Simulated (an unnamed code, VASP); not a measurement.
## ZnH6C2 in VASP and in the unnamed code

Contents of INCAR:

```
SYSTEM = ZnH6C2
PREC = Accurate
ENCUT = 520
EDIFF = 1E-7
ISMEAR = 0
SIGMA = 0.005
LREAL = .FALSE.
LASPH = .TRUE.
NELM = 100
ALGO = Normal
ISIF = 2
LWAVE = .FALSE.
LCHARG = .FALSE.
GGA = PE
IVDW = 12
IBRION = 2
NSW = 100
EDIFFG = -0.01
ISYM = 0
```

File KPOINTS:

```
regular mesh
0
G
  1 1 1
  0 0 0
```

The input POSCAR:

```
ZnH6C2
1.0
   14.0000000000      0.0000000000      0.0000000000
    0.0000000000     14.5000000000      0.0000000000
    0.0000000000      0.0000000000     15.6193090117
Zn C H
1 2 6
Direct
    0.5004963305      0.4993744764      0.4996632136
    0.4985696777      0.5003932103      0.6227330836
    0.4985504472      0.4996774614      0.3752340941
    0.4271109389      0.4992954803      0.6475058415
    0.5359328818      0.4393743432      0.6459408872
    0.5358793067      0.5610121699      0.6478717467
    0.5728890611      0.5002224403      0.3521282533
    0.4634303358      0.4389878301      0.3529985966
    0.4632572912      0.5608055487      0.3527124229
```

Input for the unnamed code:

```yaml
crystal:
  lattice:
    - [14.0, 0.0, 0.0]
    - [0.0, 14.5, 0.0]
    - [0.0, 0.0, 15.6193090117]
  atoms:
    - { symbol: Zn, position: [0.5004963305, 0.4993744764, 0.4996632136] }
    - { symbol: C, position: [0.4985696777, 0.5003932103, 0.6227330836] }
    - { symbol: H, position: [0.4271109389, 0.4992954803, 0.6475058415] }
    - { symbol: H, position: [0.5359328818, 0.4393743432, 0.6459408872] }
    - { symbol: H, position: [0.5358793067, 0.5610121699, 0.6478717467] }
    - { symbol: C, position: [0.4985504472, 0.4996774614, 0.3752340941] }
    - { symbol: H, position: [0.5728890611, 0.5002224403, 0.3521282533] }
    - { symbol: H, position: [0.4634303358, 0.4389878301, 0.3529985966] }
    - { symbol: H, position: [0.4632572912, 0.5608055487, 0.3527124229] }
  symmetry: { detect: false }
basis:
  ecutwfc: 420
kpoints:
  mp_grid: { grid: [1, 1, 1] }
hamiltonian:
  xc: pbe
  dispersion: d3bj
scf:
  occupations: { method: gaussian, width: 0.005 }
output:
  forces: true
  eigenvalues: true
relax:
  adjacent_minimum: "off"
  f_tol: 0.01
  max_steps: 120
```

Alike in both runs: task relaxation of the atoms; functional PBE; dispersion D3(BJ); k mesh 1 × 1 × 1; occupations gaussian, width 0.005 eV; no spin polarisation.

|  | VASP | unnamed code |
| --- | --- | --- |
| version | VASP 6.6.1 | unnamed code |
| potentials or method | VASP PAW PBE potentials, release 64 (Zn, C, H) | scalar-relativistic, plane waves, PAW |
| plane-wave cutoff (eV) | 520 | 420 |
| valence electrons in the cell | 26 | 26 |

```tsv
	VASP	unnamed code	unnamed code less VASP
gap on the k mesh at the Fermi level, each at its own relaxed structure (eV)	5.20	5.22	+0.018
```

How long it took:

|  | VASP | unnamed code |
| --- | --- | --- |
| wall time | not given | 21 s |
| run on | 1 core | 4 threads |
| processor | Intel Xeon (Emerald Rapids) | AMD EPYC 7R13 (Zen 3) |
| launch command | `mpirun -np 1 vasp_gam > vasp.out` | `dft run input.yaml --threads 4 --pin off --max-ram 11264MiB --backend cpu --events-out ev --progress --plain --runs-dir out` |

Each time is that of a single run on a shared host, so it is rough. The unnamed code's time covers its whole relaxation, of 5 steps. The unnamed code was a development build.
